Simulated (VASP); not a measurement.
# ZnS (P6_3mc) in VASP: notebook

Aim: see how the results for ZnS move with the level of theory and the settings. Levels: BLYP+D3(BJ), b88 exchange, pbe correlation. Tasks: relaxation of cell and atoms.

Program: VASP 6.6.1. These are calculated values, not measurements. Logs are shortened: lines on timing, memory, paths and dates and some standing lists are left out, and cuts for length are marked.

**1. The cell of the first run**

The structure is hexagonal, space group P6_3mc (No. 186). The conventional cell has a = 3.812 Å, b = 3.812 Å, c = 18.690 Å, α = 90.00°, β = 90.00°, γ = 120.00°. Within 3.1 Å of Zn (site symmetry 3m) lie 4 S at 2.33 to 2.34 Å. Within 3.1 Å of Zn (site symmetry 3m) lie 4 S at 2.33 to 2.34 Å. Within 3.1 Å of Zn (site symmetry 3m) lie 4 S at 2.33 to 2.34 Å. S (site symmetry 3m) has 4 Zn at 2.33 to 2.34 Å within 3.1 Å. Within 3.1 Å of S (site symmetry 3m) lie 4 Zn at 2.33 to 2.34 Å. Within 3.1 Å of S (site symmetry 3m) lie 4 Zn at 2.33 to 2.34 Å.

**2. Relaxation of cell and atoms, BLYP+D3(BJ)**

File INCAR:

```
SYSTEM = ZnS
PREC = Accurate ; ENCUT = 500
EDIFF = 1E-7 ; ISMEAR = -1
SIGMA = 0.05 ; LREAL = .FALSE.
LASPH = .TRUE. ; NELM = 120
ALGO = Normal ; ISIF = 3
LWAVE = .FALSE. ; LCHARG = .FALSE.
GGA = B5 ; ALDAX = 1.0
AGGAX = 1.0 ; AGGAC = 1.0
ALDAC = 0.0 ; IVDW = 12
VDW_S6 = 1.0 ; VDW_S8 = 2.6996
VDW_A1 = 0.4298 ; VDW_A2 = 4.2359
IBRION = 2 ; NSW = 60
EDIFFG = -0.01 ; GGA_COMPAT = .FALSE.
NELMIN = 4
```

File KPOINTS:

```
regular mesh
0
G
  8 8 2
  0 0 0
```

File POSCAR:

```
ZnS
1.0
    3.8120000000      0.0000000000      0.0000000000
   -1.9060000000      3.3012888392      0.0000000000
    0.0000000000      0.0000000000     18.6899900000
Zn S
6 6
Direct
    0.3333333333      0.6666666667      0.8333300000
    0.6666666667      0.3333333333      0.3333300000
    0.6666666667      0.3333333333      0.6666700000
    0.3333333333      0.6666666667      0.1666700000
    0.0000000000      0.0000000000      0.5000000000
    0.0000000000      0.0000000000      0.0000000000
    0.3333333333      0.6666666667      0.9583300000
    0.6666666667      0.3333333333      0.4583300000
    0.6666666667      0.3333333333      0.7916700000
    0.3333333333      0.6666666667      0.2916700000
    0.0000000000      0.0000000000      0.6250000000
    0.0000000000      0.0000000000      0.1250000000
```

Potentials or basis: VASP PAW PBE potentials, release 64 (Zn, S).

On the command line:

```
> cat potpaw_PBE.64/Zn/POTCAR potpaw_PBE.64/S/POTCAR > POTCAR
> mpirun -np 1 vasp_std > vasp.out
```

OUTCAR:

```text
SYSTEM = ZnS
   PREC = Accurate
   ENCUT = 500
   EDIFF = 1E-7
   ISMEAR = -1
   LREAL = .FALSE.
   LASPH = .TRUE.
   NELM = 120
   ISIF = 3
   GGA = B5
   IVDW = 12
   IBRION = 2
   NSW = 60
   EDIFFG = -0.01
   NELMIN = 4
 IVDW          = 12

 ion  position               nearest neighbor table
   1  0.333  0.667  0.833-   9 2.33   9 2.33   9 2.33   7 2.34
   2  0.667  0.333  0.333-  10 2.33  10 2.33  10 2.33   8 2.34
   3  0.667  0.333  0.667-  11 2.33  11 2.33  11 2.33   9 2.34
   4  0.333  0.667  0.167-  12 2.33  12 2.33  12 2.33  10 2.34
   5  0.000  0.000  0.500-   8 2.33   8 2.33   8 2.33  11 2.34
   6  0.000  0.000  0.000-   7 2.33   7 2.33   7 2.33  12 2.34
   7  0.333  0.667  0.958-   6 2.33   6 2.33   6 2.33   1 2.34
   8  0.667  0.333  0.458-   5 2.33   5 2.33   5 2.33   2 2.34
   9  0.667  0.333  0.792-   1 2.33   1 2.33   1 2.33   3 2.34
  10  0.333  0.667  0.292-   2 2.33   2 2.33   2 2.33   4 2.34
  11  0.000  0.000  0.625-   3 2.33   3 2.33   3 2.33   5 2.34
  12  0.000  0.000  0.125-   4 2.33   4 2.33   4 2.33   6 2.34

  LATTYP: Found a hexagonal cell.
 ALAT       =     3.8120000000
 C/A-ratio  =     4.9029354669

  Lattice vectors:

 A1 = (   3.8120000000,   0.0000000000,   0.0000000000)
 A2 = (  -1.9060000000,   3.3012888392,   0.0000000000)
 A3 = (   0.0000000000,   0.0000000000,  18.6899900000)

Analysis of symmetry for initial positions (statically):
=====================================================================
 Subroutine PRICEL returns:
 Original cell was already a primitive cell.

 Routine SETGRP: Setting up the symmetry group for a
 hexagonal supercell.

 Subroutine GETGRP returns: Found 12 space group operations
 (whereof  6 operations were pure point group operations)
 out of a pool of 24 trial point group operations.

The static configuration has the point symmetry C_3v.
 The point group associated with its full space group is C_6v.

Analysis of symmetry for dynamics (positions and initial velocities):
=====================================================================
 Subroutine PRICEL returns:
 Original cell was already a primitive cell.

 Routine SETGRP: Setting up the symmetry group for a
 hexagonal supercell.

 Subroutine GETGRP returns: Found 12 space group operations
 (whereof  6 operations were pure point group operations)
 out of a pool of 24 trial point group operations.

The dynamic configuration has the point symmetry C_3v.
 The point group associated with its full space group is C_6v.

 Subroutine INISYM returns: Found 12 space group operations
 (whereof  6 operations are pure point group operations),
 and found     1 'primitive' translations

[... 76 lines left out ...]
  0.125000  0.125000  0.000000      6.000000
[... 12 lines left out ...]
  0.250000  0.250000  0.500000      6.000000
  0.375000  0.250000  0.500000      6.000000
   k-points           NKPTS =     20   k-points in BZ     NKDIM =     20   number of bands    NBANDS=     64
   number of dos      NEDOS =    301   number of ions     NIONS =     12
   total plane-waves  NPLWV = 109760
   dimension x,y,z NGX =    28 NGY =   28 NGZ =  140
   dimension x,y,z NGXF=    56 NGYF=   56 NGZF=  280
   ions per type =               6   6
   NGX,Y,Z   is equivalent  to a cutoff of  12.21, 12.21, 12.45 a.u.
   NGXF,Y,Z  is equivalent  to a cutoff of  24.42, 24.42, 24.91 a.u.
 SYSTEM =  ZnS
   PREC   = accura    normal or accurate (medium, high low for compatibility)
   ISTART =      0    job   : 0-new  1-cont  2-samecut
   ICHARG =      2    charge: 1-file 2-atom 10-const
   ISPIN  =      1    spin polarized calculation?
   LNONCOLLINEAR =      F non collinear calculations
   LSORBIT =      F    spin-orbit coupling
   LASPH  =      T    aspherical Exc in radial PAW
   ENCUT  =  500.0 eV  36.75 Ry    6.06 a.u.   6.95  6.95 34.08*2*pi/ulx,y,z
   NELM   =    120;   NELMIN=  4; NELMDL= -5     # of ELM steps
   EDIFF  = 0.1E-06   stopping-criterion for ELM
   LREAL  =      F    real-space projection
   EDIFFG = -.1E-01   stopping-criterion for IOM
   NSW    =     60    number of steps for IOM
   IBRION =      2    ionic relax: 0-MD 1-quasi-New 2-CG
   NFREE  =      1    steps in history (QN), initial steepest desc. (CG)
   ISIF   =      3    stress and relaxation
   ISYM   =      2    0-nonsym 1-usesym 2-fastsym
   POTIM  = 0.5000    time-step for ionic-motion
   TEBEG  =    0.0;   TEEND  =   0.0 temperature during run
   PSTRESS=    0.0 pullay stress
   NELECT =     108.0000    total number of electrons
   NUPDOWN=      -1.0000    fix difference up-down
   EMIN   =  10.00;   EMAX   =-10.00  energy-range for DOS
   EFERMI =   0.00;   METHOD = LEGACY
   ISMEAR =    -1;   SIGMA  =   0.05  broadening in eV -4-tet -1-fermi 0-gaus
   EFERMI_NEDOS =   21; number of points for ismear=-14 and -15
   IALGO  =     38    algorithm
   IMIX   =      4    mixing-type and parameters
     AMIX     =   0.40;   BMIX     =  1.00
     AMIX_MAG =   1.60;   BMIX_MAG =  1.00
  volume/ion in A,a.u.               =      19.60       132.27
  Fermi-wavevector in a.u.,A,eV,Ry     =   1.262993  2.386711 21.703349  1.595151
  Thomas-Fermi vector in A             =   2.396373
   LORBIT       =      0    0 simple, 1 ext, 2 COOP (PROOUT), +10 PAW based schemes
   GGA     = B5    functional components
   LHFCALC =     F    Hartree Fock is set to
   AEXX    =    0.0000 exact exchange contribution
   IVDW    =    12    specifies the selected vdW correction
   LEPSILON=     F    determine dielectric tensor
   LRPA    =     F    only Hartree local field effects (RPA)
 conjugate gradient relaxation of ions
 non-spin polarized calculation
  energy-cutoff  :      500.00
  volume of cell :      235.20
 maximum number of plane-waves:      6000
 NGX is ok and might be reduce to    28

--------------------------------------- Ionic step        1  -------------------------------------------

 number of electron     107.9999995 magnetization

 Free energy of the ion-electron system (eV)
  ---------------------------------------------------
  ext. energy  EPLUGINS =         0.00000000
  ---------------------------------------------------
  free energy    TOTEN  =       -34.60547504 eV

  energy without entropy =      -34.60547504  energy(sigma->0) =      -34.60547504

------------------------ aborting loop because EDIFF is reached ----------------------------------------

 Edisp (eV)   -8.05861

 E8    (eV) :    -5.6354
[... 341 lines left out ...]
--------------------------------------- Ionic step        8  -------------------------------------------

 number of electron     108.0000010 magnetization

 Free energy of the ion-electron system (eV)
  ---------------------------------------------------
  ext. energy  EPLUGINS =         0.00000000
  ---------------------------------------------------
  free energy    TOTEN  =       -34.58494754 eV

  energy without entropy =      -34.58494754  energy(sigma->0) =      -34.58494754

 E-fermi :   3.6510     XC(G=0):  -9.1523

 val. band max:        2.5711860725   @ k =   0.0000   0.0000   0.0000
 cond. band min:       4.7548757961   @ k =   0.0000   0.0000   0.0000
 fundamental gap:      2.1836897236
 Fermi energy:         3.6510405648

 k-point     1 :       0.0000    0.0000    0.0000
  band No.  band energies     occupation
      1     -10.6052      2.00000
      2     -10.4108      2.00000
      3     -10.3936      2.00000
      4      -9.9506      2.00000
      5      -9.9363      2.00000
      6      -9.6792      2.00000
[... 1372 lines left out ...]
  FREE ENERGIE OF THE ION-ELECTRON SYSTEM (eV)
  ---------------------------------------------------
  free  energy   TOTEN  =       -42.6650359273 eV

  energy  without entropy=      -42.6650359273  energy(sigma->0) =      -42.66503593

 reached required accuracy - stopping structural energy minimisation
```

OSZICAR:

```text
N       E                     dE             d eps       ncg     rms          rms(c)
DAV:   1     0.984891236130E+03    0.98489E+03   -0.48410E+04  2560   0.200E+03
[... 73 lines left out ...]
       N       E                     dE             d eps       ncg     rms          rms(c)
DAV:   1    -0.345850817882E+02    0.32832E-02   -0.19531E-02  3040   0.776E-01    0.104E-01
DAV:   2    -0.345849658884E+02    0.11590E-03   -0.10887E-03  3208   0.360E-01    0.403E-02
DAV:   3    -0.345849537340E+02    0.12154E-04   -0.62323E-05  3024   0.429E-02    0.235E-02
DAV:   4    -0.345849480473E+02    0.56867E-05   -0.50821E-06  3312   0.578E-02    0.103E-02
DAV:   5    -0.345849474797E+02    0.56762E-06   -0.37719E-06  3120   0.258E-02    0.326E-03
DAV:   6    -0.345849475734E+02   -0.93700E-07   -0.12223E-06  3120   0.137E-02    0.207E-03
DAV:   7    -0.345849475391E+02    0.34292E-07   -0.34349E-07  2328   0.658E-03
   8 F= -.42665036E+02 E0= -.42665036E+02  d E =-.263552E-04
```

Wall time 35 min (1 thread of Intel Xeon Platinum 8488C (Sapphire Rapids), shared host); peak memory 0.46 GiB.

Results:

```
Free energy                           : -42.6650 eV
Relaxed volume                        : 19.56 Å³/atom
Relaxed cell                          : a = 3.806 Å, b = 3.806 Å, c = 18.703 Å, α = 90.00°, β = 90.00°, γ = 120.00°
Space group after relaxing (to 0.1 Å) : P6_3mc (No. 186)
Energy gained by relaxing             : 0.1 meV/atom
Ionic steps                           : 8
Pressure after relaxing               : 0.0 GPa
Band gap on the k mesh                : 2.18 eV
Dispersion energy per atom            : -0.673 eV
```

Forces on the atoms (eV/Å):
```
Zn   0.000  0.000 -0.002
Zn   0.000  0.000 -0.002
Zn   0.000  0.000  0.000
Zn   0.000  0.000  0.000
Zn   0.000  0.000  0.001
Zn   0.000  0.000  0.001
S    0.000  0.000  0.002
S    0.000  0.000  0.002
S    0.000  0.000  0.001
S    0.000  0.000  0.001
S    0.000  0.000 -0.003
S    0.000  0.000 -0.003
```

The path:
```csv
step,energy change (eV),largest force (eV/Å),pressure (GPa),volume (Å³)
1,0.0000,0.0480,-0.16,235.20
2,-0.0006,0.0306,0.07,234.52
3,-0.0006,0.0305,0.06,234.52
4,-0.0008,0.0194,0.02,234.63
5,-0.0009,0.0119,0.00,234.71
6,-0.0008,0.0207,-0.06,234.87
7,-0.0009,0.0129,-0.02,234.75
8,-0.0010,0.0026,0.01,234.67
```

Final structure:
```cif
data_structure
_symmetry_space_group_name_H-M 'P 1'
_symmetry_Int_Tables_number 1
_cell_length_a 3.8063
_cell_length_b 3.8063
_cell_length_c 18.7034
_cell_angle_alpha 90.000
_cell_angle_beta 90.000
_cell_angle_gamma 120.000
_cell_volume 234.67
loop_
_atom_site_label
_atom_site_type_symbol
_atom_site_fract_x
_atom_site_fract_y
_atom_site_fract_z
_atom_site_occupancy
Zn1 Zn 0.33333 0.66667 0.83329 1
Zn2 Zn 0.66667 0.33333 0.33329 1
Zn3 Zn 0.66667 0.33333 0.66701 1
Zn4 Zn 0.33333 0.66667 0.16701 1
Zn5 Zn 0.00000 0.00000 0.50005 1
Zn6 Zn 0.00000 0.00000 0.00005 1
S1 S 0.33333 0.66667 0.95796 1
S2 S 0.66667 0.33333 0.45796 1
S3 S 0.66667 0.33333 0.79162 1
S4 S 0.33333 0.66667 0.29162 1
S5 S 0.00000 0.00000 0.62507 1
S6 S 0.00000 0.00000 0.12507 1
```

Caveat: the PAW data sets were made with another functional, which shifts forces and pressure a little.

**3. Relaxation of cell and atoms, b88 exchange, pbe correlation**

File INCAR:

```
PREC = Accurate
ENCUT = 500
EDIFF = 1E-7
ISMEAR = -1
SIGMA = 0.05
LREAL = F
LASPH = T
NELM = 120
ALGO = Normal
ISIF = 3
LWAVE = F
LCHARG = F
GGA = LIBXC
LIBXC1 = GGA_X_B88
LIBXC2 = GGA_C_PBE
IBRION = 2
NSW = 60
EDIFFG = -0.01
GGA_COMPAT = F
NELMIN = 4
```

File KPOINTS:

```
regular mesh
0
Gamma
  8 8 2
```

POSCAR is that of step 2.

Potentials or basis: VASP PAW PBE potentials, release 64 (Zn, S).

On the command line:

```
> cat potpaw_PBE.64/Zn/POTCAR potpaw_PBE.64/S/POTCAR > POTCAR
> mpirun -np 1 vasp_std > vasp.out
```

It took 13 min on 1 thread of Intel Xeon 6975P-C (Granite Rapids), shared host; peak memory 0.47 GiB.

It converged, with:

```
Free energy                           : -39.6347 eV
Relaxed volume                        : 20.18 Å³/atom
Relaxed cell                          : a = 3.849 Å, b = 3.849 Å, c = 18.876 Å, α = 90.00°, β = 90.00°, γ = 120.00°
Space group after relaxing (to 0.1 Å) : P6_3mc (No. 186)
Energy gained by relaxing             : 3.8 meV/atom
Ionic steps                           : 5
Pressure after relaxing               : 0.0 GPa
Largest force after relaxing          : 0.010 eV/Å
Band gap on the k mesh                : 2.04 eV
```

Forces in eV/Å, atoms in the order of the input:
```
Zn   0.000  0.000 -0.005
Zn   0.000  0.000 -0.005
Zn   0.000  0.000  0.007
Zn   0.000  0.000  0.007
Zn   0.000  0.000  0.002
Zn   0.000  0.000  0.002
S    0.000  0.000 -0.010
S    0.000  0.000 -0.010
S    0.000  0.000 -0.001
S    0.000  0.000 -0.001
S    0.000  0.000  0.006
S    0.000  0.000  0.006
```

Step by step:
| step | energy change (eV) | largest force (eV/Å) | pressure (GPa) | volume (Å³) |
| --- | --- | --- | --- | --- |
| 1 | 0.0000 | 0.0295 | 2.19 | 235.20 |
| 2 | -0.0411 | 0.0122 | -0.63 | 244.43 |
| 3 | -0.0456 | 0.0162 | 0.01 | 242.12 |
| 4 | -0.0456 | 0.0160 | -0.03 | 242.26 |
| 5 | -0.0457 | 0.0097 | 0.00 | 242.14 |

Final structure:
```
CELL_PARAMETERS angstrom
3.84867 0.00000 0.00000
-1.92434 3.33305 0.00000
0.00000 0.00000 18.87628
ATOMIC_POSITIONS crystal
Zn 0.33333 0.66667 0.83332
Zn 0.66667 0.33333 0.33332
Zn 0.66667 0.33333 0.66672
Zn 0.33333 0.66667 0.16672
Zn 0.00000 0.00000 0.50000
Zn 0.00000 0.00000 0.00000
S 0.33333 0.66667 0.95823
S 0.66667 0.33333 0.45823
S 0.66667 0.33333 0.79165
S 0.33333 0.66667 0.29165
S 0.00000 0.00000 0.62508
S 0.00000 0.00000 0.12508
```

Levels at points of the mesh, in eV from the valence-band top:
```tsv
k point	band 50	band 51	band 52	band 53	band 54	band 55	band 56	band 57	band 58	band 59
(0.00, 0.00, 0.00)	-0.23	-0.23	-0.02	0.00	0.00	2.04	3.12	3.20	3.25	3.28
(0.50, 0.00, 0.00)	-1.43	-1.21	-1.20	-1.04	-0.84	3.41	3.59	3.64	3.87	4.06
(0.00, 0.00, 0.50)	-0.45	-0.06	-0.06	-0.06	-0.06	2.52	2.52	3.22	3.22	3.46
(0.50, 0.00, 0.50)	-1.54	-1.16	-1.16	-0.94	-0.94	3.37	3.37	3.86	3.86	4.15
```

Caveat: the PAW data sets were made with another functional, which shifts forces and pressure a little. Zero-point motion and thermal expansion aren't in these numbers.
